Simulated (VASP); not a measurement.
# TiW3Se (Pm-3m) in VASP: relaxation of cell and atoms with PBE

Aim: the relaxation of cell and atoms of TiW3Se with PBE.

Program: VASP 6.6.1. These are calculated values, not measurements. Logs are shortened: lines on timing, memory, paths and dates and some standing lists are left out, and cuts for length are marked.

## 1. The cell of the first run

It takes space group Pm-3m (No. 221, cubic). Conventional cell: a = 4.443 Å, b = 4.443 Å, c = 4.443 Å, α = 90.00°, β = 90.00°, γ = 90.00°. Ti (site symmetry m-3m) has 12 W at 3.14 Å and 8 Se at 3.85 Å within 4.1 Å. W (site symmetry 4/mmm) has 2 Se at 2.22 Å within 2.9 Å. Within 2.9 Å of Se (site symmetry m-3m) lie 6 W at 2.22 Å.

The cell was generated, and may not be a known phase.

## 2. Relaxation of cell and atoms, PBE, collinear spin

File INCAR:

```
  PREC = Accurate
  ENCUT = 500
  EDIFF = 1E-7
  ISMEAR = 0
  SIGMA = 0.1
  LREAL = False
  LASPH = True
  NELM = 200
  ALGO = Normal
  ISIF = 3
  LWAVE = False
  LCHARG = False
  ISPIN = 2
  MAGMOM = 1 0 0 0 0
  LORBIT = 11
  LMAXMIX = 4
  GGA = PE
  IBRION = 2
  NSW = 90
  EDIFFG = -0.04
  GGA_COMPAT = False
  NELMIN = 4
```

File KPOINTS:

```
regular mesh
0
Gamma
  4 4 4
```

File POSCAR:

```
TiW3Se
1.0
    4.4428975700      0.0000000000      0.0000000000
    0.0000000000      4.4428975700      0.0000000000
    0.0000000000      0.0000000000      4.4428975700
Ti W Se
1 3 1
Direct
    0.0000000000      0.0000000000      0.0000000000
    0.0000000000      0.5000000000      0.5000000000
    0.5000000000      0.0000000000      0.5000000000
    0.5000000000      0.5000000000      0.0000000000
    0.5000000000      0.5000000000      0.5000000000
```

Potentials or basis: VASP PAW PBE potentials, release 64 (Ti_sv, W_sv, Se).

Command:

```sh
$ cat potpaw_PBE.64/Ti_sv/POTCAR potpaw_PBE.64/W_sv/POTCAR potpaw_PBE.64/Se/POTCAR > POTCAR
$ mpirun -np 1 vasp_std > vasp.out
```

OUTCAR:

```text
PREC = Accurate
   ENCUT = 500
   EDIFF = 1E-7
   ISMEAR = 0
   LREAL = False
   LASPH = True
   NELM = 200
   ISIF = 3
   ISPIN = 2
   LORBIT = 11
   GGA = PE
   IBRION = 2
   NSW = 90
   EDIFFG = -0.04
   NELMIN = 4

 ion  position               nearest neighbor table
   1  0.000  0.000  0.000-   2 3.14   3 3.14   4 3.14   2 3.14   3 3.14   2 3.14   4 3.14   2 3.14
                             3 3.14   4 3.14   3 3.14   4 3.14
   2  0.000  0.500  0.500-   5 2.22   5 2.22   4 3.14   1 3.14   1 3.14   4 3.14   1 3.14   3 3.14
                             1 3.14   3 3.14   4 3.14   3 3.14   4 3.14   3 3.14
   3  0.500  0.000  0.500-   5 2.22   5 2.22   4 3.14   1 3.14   1 3.14   4 3.14   2 3.14   4 3.14
                             2 3.14   4 3.14   1 3.14   2 3.14   1 3.14   2 3.14
   4  0.500  0.500  0.000-   5 2.22   5 2.22   3 3.14   1 3.14   2 3.14   3 3.14   2 3.14   1 3.14
                             3 3.14   3 3.14   1 3.14   2 3.14   2 3.14   1 3.14
   5  0.500  0.500  0.500-   2 2.22   3 2.22   4 2.22   4 2.22   3 2.22   2 2.22

  LATTYP: Found a simple cubic cell.
 ALAT       =     4.4428975700

  Lattice vectors:

 A1 = (   4.4428975700,   0.0000000000,   0.0000000000)
 A2 = (   0.0000000000,   4.4428975700,   0.0000000000)
 A3 = (   0.0000000000,   0.0000000000,   4.4428975700)

Analysis of symmetry for initial positions (statically):
=====================================================================
 Subroutine PRICEL returns:
 Original cell was already a primitive cell.

 Routine SETGRP: Setting up the symmetry group for a
 simple cubic supercell.

 Subroutine GETGRP returns: Found 48 space group operations
 (whereof 48 operations were pure point group operations)
 out of a pool of 48 trial point group operations.

The static configuration has the point symmetry O_h .

Analysis of symmetry for dynamics (positions and initial velocities):
=====================================================================
 Subroutine PRICEL returns:
 Original cell was already a primitive cell.

 Routine SETGRP: Setting up the symmetry group for a
 simple cubic supercell.

 Subroutine GETGRP returns: Found 48 space group operations
 (whereof 48 operations were pure point group operations)
 out of a pool of 48 trial point group operations.

The dynamic configuration has the point symmetry O_h .

Analysis of structural, dynamic, and magnetic symmetry:
=====================================================================
 Subroutine PRICEL returns:
[... 119 lines left out ...]
     AMIX     =   0.40;   BMIX     =  1.00
     AMIX_MAG =   1.60;   BMIX_MAG =  1.00
  volume/ion in A,a.u.               =      17.54       118.37
  Fermi-wavevector in a.u.,A,eV,Ry     =   1.442533  2.725991 28.312364  2.080900
  Thomas-Fermi vector in A             =   2.561042
   LORBIT       =     11    0 simple, 1 ext, 2 COOP (PROOUT), +10 PAW based schemes
   GGA     = PE    functional components
   LHFCALC =     F    Hartree Fock is set to
   AEXX    =    0.0000 exact exchange contribution
   IVDW    =     0    specifies the selected vdW correction
   LEPSILON=     F    determine dielectric tensor
   LRPA    =     F    only Hartree local field effects (RPA)
 conjugate gradient relaxation of ions
 spin polarized calculation
 Gauss-broadening in eV      SIGMA  =   0.10
  energy-cutoff  :      500.00
  volume of cell :       87.70
 maximum number of plane-waves:      2272
   NGX = 17   NGY = 17   NGZ = 17

--------------------------------------- Ionic step        1  -------------------------------------------

 number of electron      60.0000012 magnetization       0.1185308

 number of electron      60.0000012 magnetization      -0.0006105

 Free energy of the ion-electron system (eV)
  ---------------------------------------------------
  ext. energy  EPLUGINS =         0.00000000
  ---------------------------------------------------
  free energy    TOTEN  =       -42.59315229 eV

  energy without entropy =      -42.55625986  energy(sigma->0) =      -42.57470607

------------------------ aborting loop because EDIFF is reached ----------------------------------------

  FORCE on cell =-STRESS in cart. coord.  units (eV):
  Direction    XX          YY          ZZ          XY          YZ          ZX
  --------------------------------------------------------------------------------------
  -------------------------------------------------------------------------------------
  Total       11.3667217     11.3667217     11.3667217      0.0000000      0.0000000     -0.0000000
  in kB      207.6571593    207.6571593    207.6571593      0.0000000      0.0000000     -0.0000000
  external PRESSURE =     207.6571593 kB  Pullay stress =       0.0000000 kB
[... 106 lines left out ...]
--------------------------------------- Ionic step        4  -------------------------------------------

 number of electron      60.0000005 magnetization       0.0000495

 Free energy of the ion-electron system (eV)
  ---------------------------------------------------
  ext. energy  EPLUGINS =         0.00000000
  ---------------------------------------------------
  free energy    TOTEN  =       -43.11083844 eV

  energy without entropy =      -43.07008246  energy(sigma->0) =      -43.09046045

 E-fermi :   8.0237     XC(G=0): -11.7443

 val. band max:        7.9886025394   @ k =   0.2500   0.0000   0.0000
 cond. band min:       8.0316765411   @ k =   0.5000   0.2500   0.0000
 fundamental gap:      0.0430740017
 Fermi energy:         8.0237271471

 spin component 1

 k-point     1 :       0.0000    0.0000    0.0000
  band No.  band energies     occupation
      1     -66.1064      1.00000
      2     -66.0853      1.00000
      3     -66.0853      1.00000
      4     -49.5799      1.00000
      5     -30.6831      1.00000
      6     -30.6831      1.00000
[... 389 lines left out ...]
     36      10.4472      0.00000
     37      10.4472      0.00000
 Fermi energy:         8.0237271471

 spin component 2

 k-point     1 :       0.0000    0.0000    0.0000
  band No.  band energies     occupation
      1     -66.1064      1.00000
      2     -66.0853      1.00000
      3     -66.0853      1.00000
      4     -49.5798      1.00000
      5     -30.6831      1.00000
      6     -30.6831      1.00000
[... 421 lines left out ...]
  FREE ENERGIE OF THE ION-ELECTRON SYSTEM (eV)
  ---------------------------------------------------
  free  energy   TOTEN  =       -43.1108384425 eV

  energy  without entropy=      -43.0700824590  energy(sigma->0) =      -43.09046045

 reached required accuracy - stopping structural energy minimisation

 total charge

# of ion       s       p       d       tot
------------------------------------------
    1        2.157   6.071   1.697   9.926
    2        2.303   6.229   3.441  11.973
    3        2.303   6.229   3.441  11.973
    4        2.303   6.229   3.441  11.973
    5        1.436   2.629   0.398   4.464
--------------------------------------------------
tot         10.502  27.387  12.418  50.308

 magnetization (x)

# of ion       s       p       d       tot
------------------------------------------
    1        0.000   0.000   0.000   0.000
    2        0.000   0.000   0.000   0.000
    3        0.000   0.000   0.000   0.000
    4        0.000   0.000   0.000   0.000
    5       -0.000  -0.000   0.000  -0.000
--------------------------------------------------
tot          0.000  -0.000   0.000   0.000
```

OSZICAR:

```text
N       E                     dE             d eps       ncg     rms          rms(c)
DAV:   1     0.782386210080E+03    0.78239E+03   -0.33041E+04  1488   0.179E+03
DAV:   2     0.159343300784E+02   -0.76645E+03   -0.75018E+03  1503   0.572E+02
DAV:   3    -0.439028550453E+02   -0.59837E+02   -0.57199E+02  2180   0.144E+02
[... 70 lines left out ...]
DAV:   5    -0.431107751458E+02   -0.64757E-04   -0.13608E-03  1982   0.144E-01    0.701E-02
DAV:   6    -0.431108244168E+02   -0.49271E-04   -0.31845E-04  2014   0.917E-02    0.568E-02
DAV:   7    -0.431108370202E+02   -0.12603E-04   -0.43262E-05  1960   0.368E-02    0.121E-02
DAV:   8    -0.431108382129E+02   -0.11928E-05   -0.52099E-06  2030   0.883E-03    0.421E-03
DAV:   9    -0.431108384117E+02   -0.19872E-06   -0.49402E-07  1666   0.412E-03    0.206E-03
DAV:  10    -0.431108384425E+02   -0.30820E-07   -0.76622E-08  1124   0.139E-03
   4 F= -.43110838E+02 E0= -.43090460E+02  d E =-.517686E+00  mag=     0.0000
```

Wall time 6.7 min (1 thread of Oxide Virtual Turin-like, shared host); peak memory 0.21 GiB.

Results:

- Free energy: -43.1108 eV
- Relaxed volume: 19.30 Å³/atom
- Relaxed cell: a = 4.587 Å, b = 4.587 Å, c = 4.587 Å, α = 90.00°, β = 90.00°, γ = 90.00°
- Space group after relaxing (to 0.1 Å): Pm-3m (No. 221)
- Energy gained by relaxing: 103.5 meV/atom
- Ionic steps: 4
- Pressure after relaxing: -0.2 GPa
- Band gap on the k mesh: zero (filled and empty bands overlap)
- Net moment: 0.00 μB per cell
- Valence electrons inside the program's atomic spheres: Ti 9.93; W 11.97; Se 4.46

Step by step:
```csv
step,energy change (eV),largest force (eV/Å),pressure (GPa),volume (Å³)
1,0.0000,0.0000,20.77,87.70
2,1.5773,0.0000,-23.30,119.83
3,-0.5149,0.0000,-1.28,97.12
4,-0.5177,0.0000,-0.16,96.50
```

Final structure:
```xyz
5
Lattice="4.5868 0.0000 0.0000 0.0000 4.5868 0.0000 0.0000 0.0000 4.5868" Properties=species:S:1:pos:R:3 pbc="T T T"
Ti    0.0000    0.0000    0.0000
W     0.0000    2.2934    2.2934
W     2.2934    0.0000    2.2934
W     2.2934    2.2934    0.0000
Se    2.2934    2.2934    2.2934
```

Levels at points of the mesh, in eV from the Fermi level:
Spin up:
```
           k point  band 28  band 29  band 30  band 31  band 32  band 33
(0.00, 0.00, 0.00)    -0.56    -0.48    -0.48    -0.48     1.84     1.84
(0.50, 0.00, 0.00)    -0.47    -0.43     0.46     0.46     0.46     0.46
(0.50, 0.50, 0.00)    -0.92    -0.92    -0.41     0.41     0.44     0.91
(0.50, 0.50, 0.50)    -0.52    -0.52    -0.52     0.05     0.05     1.65
```
Spin down:
```tsv
k point	band 28	band 29	band 30	band 31	band 32	band 33
(0.00, 0.00, 0.00)	-0.56	-0.48	-0.48	-0.48	1.84	1.84
(0.50, 0.00, 0.00)	-0.47	-0.43	0.46	0.46	0.46	0.46
(0.50, 0.50, 0.00)	-0.92	-0.92	-0.41	0.41	0.44	0.98
(0.50, 0.50, 0.50)	-0.52	-0.52	-0.52	0.05	0.05	1.65
```

Caveat: spin-orbit coupling is left out, which moves the levels of the heavy elements.

The gap in the log of VASP goes by the Fermi energy; the results here count the filled bands.